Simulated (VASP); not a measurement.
# Si3GeO8 (Cmmm) in VASP: single point with PBE

Aim: the single point of Si3GeO8 with PBE.

Everything below comes from runs of VASP 6.6.1. Logs are shortened: lines on timing, memory, paths and dates and some standing lists are left out, and cuts for length are marked.

## 1. The cell of the first run

It takes space group Cmmm (No. 65, orthorhombic). Conventional cell: a = 6.049 Å, b = 6.101 Å, c = 5.494 Å, α = 90.00°, β = 90.00°, γ = 90.00°. Si (site symmetry mm2) has 6 O at 1.79 to 1.83 Å within 2.4 Å. Si (site symmetry mmm) has 6 O at 1.77 to 1.87 Å within 2.4 Å. Within 2.5 Å of Ge (site symmetry mmm) lie 6 O at 1.87 to 1.92 Å. Within 2.4 Å of O (site symmetry m) lie 2 Si at 1.77 to 1.83 Å and 1 Ge at 1.87 Å and 1 O at 2.39 Å. O (site symmetry m2m) has 2 Si at 1.79 Å and 1 Ge at 1.92 Å and 1 O at 2.25 Å within 2.4 Å. Within 2.4 Å of O (site symmetry m2m) lie 3 Si at 1.79 to 1.87 Å and 1 O at 2.35 Å.

## 2. Single point, PBE

File INCAR:

```
PREC     = Accurate       # precision mode
ENCUT    = 600            # plane-wave cutoff, eV
EDIFF    = 1E-6           # SCF threshold, eV
ISMEAR   = 0              # smearing method
SIGMA    = 0.01           # smearing width, eV
LREAL    = False          # projectors in reciprocal space
LASPH    = True           # aspherical terms in the spheres
NELM     = 120            # most SCF steps
ALGO     = Normal         # electronic algorithm
ISIF     = 2              # what is computed and relaxed
LWAVE    = False          # write WAVECAR
LCHARG   = False          # write CHGCAR
GGA      = PE             # functional
NBANDS   = 49             # bands
GGA_COMPAT= False
```

File KPOINTS:

```
regular mesh
0
Gamma
  6 6 4
```

File POSCAR:

```
Si3GeO8
1.0
    3.0246851315     -3.0506991816      0.0000000000
    3.0246851315      3.0506991816      0.0000000000
    0.0000000000      0.0000000000      5.4941403264
Si Ge O
3 1 8
Direct
    0.0000000000      0.0000000000      0.7457608244
    0.0000000000      0.0000000000      0.2542391756
    0.5000000000      0.5000000000      0.5000000000
    0.5000000000      0.5000000000      0.0000000000
    0.6975035813      0.6975035813      0.7379891384
    0.6975035813      0.6975035813      0.2620108616
    0.8154406165      0.1845593835      0.0000000000
    0.8072596045      0.1927403955      0.5000000000
    0.3024964187      0.3024964187      0.7379891384
    0.3024964187      0.3024964187      0.2620108616
    0.1845593835      0.8154406165      0.0000000000
    0.1927403955      0.8072596045      0.5000000000
```

Potentials or basis: VASP PAW PBE potentials, release 64 (Si, Ge_d, O).

Started as:

```console
> cat potpaw_PBE.64/Si/POTCAR potpaw_PBE.64/Ge_d/POTCAR potpaw_PBE.64/O/POTCAR > POTCAR
> mpirun -np 1 vasp_std > vasp.out
```

OUTCAR:

```text
PREC = Accurate
   ENCUT = 600
   EDIFF = 1E-6
   ISMEAR = 0
   LREAL = False
   LASPH = True
   NELM = 120
   ISIF = 2
   GGA = PE

 ion  position               nearest neighbor table
   1  0.000  0.000  0.746-   8 1.79  12 1.79  11 1.79   7 1.79   5 1.83   9 1.83   2 2.70   2 2.79

   2  0.000  0.000  0.254-   8 1.79  12 1.79  11 1.79   7 1.79   6 1.83  10 1.83   1 2.70   1 2.79

   3  0.500  0.500  0.500-   5 1.77   6 1.77   9 1.77  10 1.77   8 1.87  12 1.87   4 2.75   4 2.75

   4  0.500  0.500  0.000-   5 1.87   6 1.87   9 1.87  10 1.87   7 1.92  11 1.92   3 2.75   3 2.75

   5  0.698  0.698  0.738-   3 1.77   1 1.83   4 1.87
   6  0.698  0.698  0.262-   3 1.77   2 1.83   4 1.87
   7  0.815  0.185  0.000-   1 1.79   2 1.79   4 1.92
   8  0.807  0.193  0.500-   1 1.79   2 1.79   3 1.87
   9  0.302  0.302  0.738-   3 1.77   1 1.83   4 1.87
  10  0.302  0.302  0.262-   3 1.77   2 1.83   4 1.87
  11  0.185  0.815  0.000-   1 1.79   2 1.79   4 1.92
  12  0.193  0.807  0.500-   1 1.79   2 1.79   3 1.87

  LATTYP: Found a base centered orthorhombic cell.
 ALAT       =     6.0493702630
 B/A-ratio  =     1.0086005812
 C/A-ratio  =     0.9082169032

  Lattice vectors:

 A1 = (   3.0246851315,  -3.0506991816,   0.0000000000)
 A2 = (   3.0246851315,   3.0506991816,   0.0000000000)
 A3 = (   0.0000000000,   0.0000000000,   5.4941403264)

Analysis of symmetry for initial positions (statically):
=====================================================================
 Subroutine PRICEL returns:
 Original cell was already a primitive cell.

 Routine SETGRP: Setting up the symmetry group for a
 base centered orthorhombic supercell.

 Subroutine GETGRP returns: Found  8 space group operations
 (whereof  8 operations were pure point group operations)
 out of a pool of  8 trial point group operations.

The static configuration has the point symmetry D_2h.

Analysis of symmetry for dynamics (positions and initial velocities):
=====================================================================
 Subroutine PRICEL returns:
 Original cell was already a primitive cell.

 Routine SETGRP: Setting up the symmetry group for a
 base centered orthorhombic supercell.

 Subroutine GETGRP returns: Found  8 space group operations
 (whereof  8 operations were pure point group operations)
 out of a pool of  8 trial point group operations.

The dynamic configuration has the point symmetry D_2h.

 Subroutine INISYM returns: Found  8 space group operations
 (whereof  8 operations are pure point group operations),
 and found     1 'primitive' translations

----------------------------------------------------------------------------------------

                                     Primitive cell

  volume of cell :     101.3933

  direct lattice vectors                    reciprocal lattice vectors
     3.024685132 -3.050699182  0.000000000     0.165306463 -0.163896855  0.000000000
     3.024685132  3.050699182  0.000000000     0.165306463  0.163896855  0.000000000
     0.000000000  0.000000000  5.494140326     0.000000000  0.000000000  0.182012097

  length of vectors
     4.295984828  4.295984828  5.494140326     0.232784032  0.232784032  0.182012097

  position of ions in fractional coordinates (direct lattice)
     0.000000000  0.000000000  0.745760824
     0.000000000  0.000000000  0.254239176
     0.500000000  0.500000000  0.500000000
     0.500000000  0.500000000  0.000000000
     0.697503581  0.697503581  0.737989138
     0.697503581  0.697503581  0.262010862
     0.815440616  0.184559384  0.000000000
     0.807259604  0.192740396  0.500000000
     0.302496419  0.302496419  0.737989138
     0.302496419  0.302496419  0.262010862
     0.184559384  0.815440616  0.000000000
     0.192740396  0.807259604  0.500000000

  ion indices of the primitive-cell ions
   primitive index   ion index
                 1           1
                 2           2
                 3           3
                 4           4
                 5           5
                 6           6
                 7           7
                 8           8
                 9           9
                10          10
                11          11
                12          12

----------------------------------------------------------------------------------------

 KPOINTS: regular mesh

Automatic generation of k-mesh.
 Grid dimensions read from file:
 generate k-points for:    6    6    4

 Generating k-lattice:

  Cartesian coordinates                     Fractional coordinates (reciprocal lattice)
     0.027551077 -0.027316142  0.000000000     0.166666667 -0.000000000  0.000000000
     0.027551077  0.027316142  0.000000000    -0.000000000  0.166666667  0.000000000
     0.000000000  0.000000000  0.045503024     0.000000000  0.000000000  0.250000000

  Length of vectors
     0.038797339  0.038797339  0.045503024

  Shift w.r.t. Gamma in fractional coordinates (k-lattice)
     0.000000000  0.000000000  0.000000000

 Subroutine IBZKPT returns following result:
 ===========================================

 Found     39 irreducible k-points:

 Following reciprocal coordinates:
            Coordinates               Weight
  0.000000  0.000000  0.000000      1.000000
  0.166667  0.000000  0.000000      4.000000
  0.333333 -0.000000  0.000000      4.000000
  0.500000 -0.000000  0.000000      2.000000
  0.166667  0.166667  0.000000      2.000000
  0.333333  0.166667  0.000000      4.000000
[... 16 lines left out ...]
  0.333333  0.333333  0.250000      4.000000
  0.500000  0.333333  0.250000      8.000000
 [... further k-points ...]
   k-points           NKPTS =     39   k-points in BZ     NKDIM =     39   number of bands    NBANDS=     49
   number of dos      NEDOS =    301   number of ions     NIONS =     12
   total plane-waves  NPLWV =  62208
   dimension x,y,z NGX =    36 NGY =   36 NGZ =   48
   dimension x,y,z NGXF=    72 NGYF=   72 NGZF=   96
   ions per type =               3   1   8
   NGX,Y,Z   is equivalent  to a cutoff of  13.93, 13.93, 14.52 a.u.
   NGXF,Y,Z  is equivalent  to a cutoff of  27.86, 27.86, 29.05 a.u.
 SYSTEM =  unknown system
   PREC   = accura    normal or accurate (medium, high low for compatibility)
   ISTART =      0    job   : 0-new  1-cont  2-samecut
   ICHARG =      2    charge: 1-file 2-atom 10-const
   ISPIN  =      1    spin polarized calculation?
   LNONCOLLINEAR =      F non collinear calculations
   LSORBIT =      F    spin-orbit coupling
   LASPH  =      T    aspherical Exc in radial PAW
   ENCUT  =  600.0 eV  44.10 Ry    6.64 a.u.   8.58  8.58 10.97*2*pi/ulx,y,z
   NELM   =    120;   NELMIN=  2; NELMDL= -5     # of ELM steps
   EDIFF  = 0.1E-05   stopping-criterion for ELM
   LREAL  =      F    real-space projection
   EDIFFG = 0.1E-04   stopping-criterion for IOM
   NSW    =      0    number of steps for IOM
   IBRION =     -1    ionic relax: 0-MD 1-quasi-New 2-CG
   NFREE  =      0    steps in history (QN), initial steepest desc. (CG)
   ISIF   =      2    stress and relaxation
   ISYM   =      2    0-nonsym 1-usesym 2-fastsym
   POTIM  = 0.5000    time-step for ionic-motion
   TEBEG  =    0.0;   TEEND  =   0.0 temperature during run
   PSTRESS=    0.0 pullay stress
   NELECT =      74.0000    total number of electrons
   NUPDOWN=      -1.0000    fix difference up-down
   EMIN   =  10.00;   EMAX   =-10.00  energy-range for DOS
   EFERMI =   0.00;   METHOD = LEGACY
   ISMEAR =     0;   SIGMA  =   0.01  broadening in eV -4-tet -1-fermi 0-gaus
   EFERMI_NEDOS =   21; number of points for ismear=-14 and -15
   IALGO  =     38    algorithm
   IMIX   =      4    mixing-type and parameters
     AMIX     =   0.40;   BMIX     =  1.00
     AMIX_MAG =   1.60;   BMIX_MAG =  1.00
  volume/ion in A,a.u.               =       8.45        57.02
  Fermi-wavevector in a.u.,A,eV,Ry     =   1.473948  2.785359 29.558985  2.172524
  Thomas-Fermi vector in A             =   2.588779
   LORBIT       =      0    0 simple, 1 ext, 2 COOP (PROOUT), +10 PAW based schemes
   GGA     = PE    functional components
   LHFCALC =     F    Hartree Fock is set to
   AEXX    =    0.0000 exact exchange contribution
   IVDW    =     0    specifies the selected vdW correction
   LEPSILON=     F    determine dielectric tensor
   LRPA    =     F    only Hartree local field effects (RPA)
 non-spin polarized calculation
 Gauss-broadening in eV      SIGMA  =   0.01
  energy-cutoff  :      600.00
  volume of cell :      101.39
 maximum number of plane-waves:      3410
 NGX is ok and might be reduce to    36

 number of electron      73.9999998 magnetization

 Free energy of the ion-electron system (eV)
  ---------------------------------------------------
  ext. energy  EPLUGINS =         0.00000000
  ---------------------------------------------------
  free energy    TOTEN  =       -88.52745493 eV

  energy without entropy =      -88.52745493  energy(sigma->0) =      -88.52745493

 E-fermi :   7.2201     XC(G=0): -12.0546

 val. band max:        7.1044997518   @ k =   0.0000   0.0000   0.0000
 cond. band min:      10.6672287915   @ k =   0.0000   0.0000   0.0000
 fundamental gap:      3.5627290397
 Fermi energy:         7.2201254744

 k-point     1 :       0.0000    0.0000    0.0000
  band No.  band energies     occupation
      1     -17.4657      2.00000
      2     -17.4553      2.00000
      3     -17.2206      2.00000
      4     -17.1949      2.00000
      5     -17.1837      2.00000
      6     -14.7338      2.00000
[... 41 lines left out ...]
     48      19.3114      0.00000
     49      19.6631      0.00000

 k-point     2 :       0.1667    0.0000    0.0000
  band No.  band energies     occupation
      1     -17.4665      2.00000
      2     -17.4559      2.00000
      3     -17.2208      2.00000
      4     -17.1951      2.00000
      5     -17.1832      2.00000
      6     -14.6006      2.00000
[... 41 lines left out ...]
     48      19.3210      0.00000
     49      19.8900      0.00000

 k-point     3 :       0.3333   -0.0000    0.0000
  band No.  band energies     occupation
      1     -17.4681      2.00000
      2     -17.4572      2.00000
      3     -17.2212      2.00000
      4     -17.1954      2.00000
      5     -17.1822      2.00000
      6     -14.2114      2.00000
[... 41 lines left out ...]
     48      18.8750      0.00000
     49      19.4689      0.00000

 k-point     4 :       0.5000   -0.0000    0.0000
  band No.  band energies     occupation
      1     -17.4689      2.00000
      2     -17.4578      2.00000
      3     -17.2214      2.00000
      4     -17.1956      2.00000
      5     -17.1817      2.00000
      6     -13.6498      2.00000
[... 977 lines left out ...]
     48      18.9549      0.00000
     49      19.5297      0.00000

 k-point    23 :       0.3333    0.3333    0.2500
  band No.  band energies     occupation
      1     -17.4723      2.00000
      2     -17.4658      2.00000
      3     -17.2223      2.00000
      4     -17.1959      2.00000
      5     -17.1805      2.00000
      6     -13.5670      2.00000
[... 41 lines left out ...]
     48      18.8450      0.00000
     49      19.1664      0.00000

 k-point    24 :       0.5000    0.3333    0.2500
  band No.  band energies     occupation
      1     -17.4721      2.00000
      2     -17.4676      2.00000
      3     -17.2227      2.00000
      4     -17.1961      2.00000
      5     -17.1799      2.00000
      6     -13.1490      2.00000
[... 41 lines left out ...]
     48      18.9227      0.00000
     49      19.0570      0.00000

 [... further k-points ...]

------------------------ aborting loop because EDIFF is reached ----------------------------------------

  FORCE on cell =-STRESS in cart. coord.  units (eV):
  Direction    XX          YY          ZZ          XY          YZ          ZX
  --------------------------------------------------------------------------------------
  -------------------------------------------------------------------------------------
  Total       -0.2527013     -0.2485634      0.0638186      0.0000000      0.0000000      0.0000000
  in kB       -3.9930875     -3.9277012      1.0084363      0.0000000      0.0000000      0.0000000
  external PRESSURE =      -2.3041175 kB  Pullay stress =       0.0000000 kB

 VOLUME and BASIS-vectors are now :
 -----------------------------------------------------------------------------
  energy-cutoff  :      600.00
  volume of cell :      101.39
      direct lattice vectors                 reciprocal lattice vectors
     3.024685132 -3.050699182  0.000000000     0.165306463 -0.163896855  0.000000000
     3.024685132  3.050699182  0.000000000     0.165306463  0.163896855  0.000000000
     0.000000000  0.000000000  5.494140326     0.000000000  0.000000000  0.182012097

 POSITION                                       TOTAL-FORCE (eV/Angst)
 -----------------------------------------------------------------------------------
      0.00000      0.00000      4.09731         0.000000      0.000000      0.003910
      0.00000      0.00000      1.39683         0.000000      0.000000     -0.003910
      3.02469      0.00000      2.74707         0.000000     -0.000000      0.000000
      3.02469      0.00000      0.00000         0.000000     -0.000000      0.000000
      4.21946      0.00000      4.05462         0.016702      0.000000      0.005735
      4.21946      0.00000      1.43952         0.016702      0.000000     -0.005735
      3.02469     -1.92463      0.00000         0.000000      0.005123      0.000000
      3.02469     -1.87471      2.74707         0.000000      0.021185      0.000000
      1.82991      0.00000      4.05462        -0.016702      0.000000      0.005735
      1.82991      0.00000      1.43952        -0.016702      0.000000     -0.005735
      3.02469      1.92463      0.00000         0.000000     -0.005123      0.000000
      3.02469      1.87471      2.74707         0.000000     -0.021185      0.000000
 -----------------------------------------------------------------------------------
    total drift:                                0.000000     -0.000000     -0.000000

  FREE ENERGIE OF THE ION-ELECTRON SYSTEM (eV)
  ---------------------------------------------------
  free  energy   TOTEN  =       -88.5274549332 eV

  energy  without entropy=      -88.5274549332  energy(sigma->0) =      -88.52745493
```

Wall time 5.1 min (1 thread of Oxide Virtual Turin-like, shared host); peak memory 0.3 GiB.

What came out:

```yaml
Free_energy: -88.5275 eV
Pressure: -0.2 GPa
Largest_force: 0.021 eV/Å
Band_gap_on_the_k_mesh: 3.56 eV
```

Forces on the atoms (eV/Å):
```
Si   0.000  0.000  0.004
Si   0.000  0.000 -0.004
Si   0.000  0.000  0.000
Ge   0.000  0.000  0.000
O    0.017  0.000  0.006
O    0.017  0.000 -0.006
O    0.000  0.005  0.000
O    0.000  0.021  0.000
O   -0.017  0.000  0.006
O   -0.017  0.000 -0.006
O    0.000 -0.005  0.000
O    0.000 -0.021  0.000
```

Stress tensor (GPa, compression positive):
```
-0.40  0.00  0.00
 0.00 -0.39  0.00
 0.00  0.00  0.10
```

Levels at points of the mesh, in eV from the valence-band top:
```csv
k point,band 33,band 34,band 35,band 36,band 37,band 38,band 39,band 40,band 41,band 42
"(0.00, 0.00, 0.00)",-2.40,-2.35,-0.85,-0.84,0.00,3.56,5.87,7.71,7.72,8.00
"(0.50, 0.00, 0.00)",-1.87,-1.64,-1.57,-0.97,-0.95,5.19,6.79,7.96,8.17,8.46
"(0.50, 0.50, 0.00)",-1.78,-1.62,-1.58,-1.52,-1.26,4.38,6.46,6.51,7.26,8.96
"(0.00, 0.00, 0.50)",-1.50,-1.25,-1.06,-0.88,-0.53,5.00,6.54,8.51,9.23,9.63
"(0.50, 0.00, 0.50)",-2.09,-1.47,-1.37,-1.24,-1.12,5.83,8.09,8.12,8.40,9.60
"(0.50, 0.50, 0.50)",-1.70,-1.57,-1.55,-1.43,-1.22,5.13,7.30,7.38,7.61,9.99
```
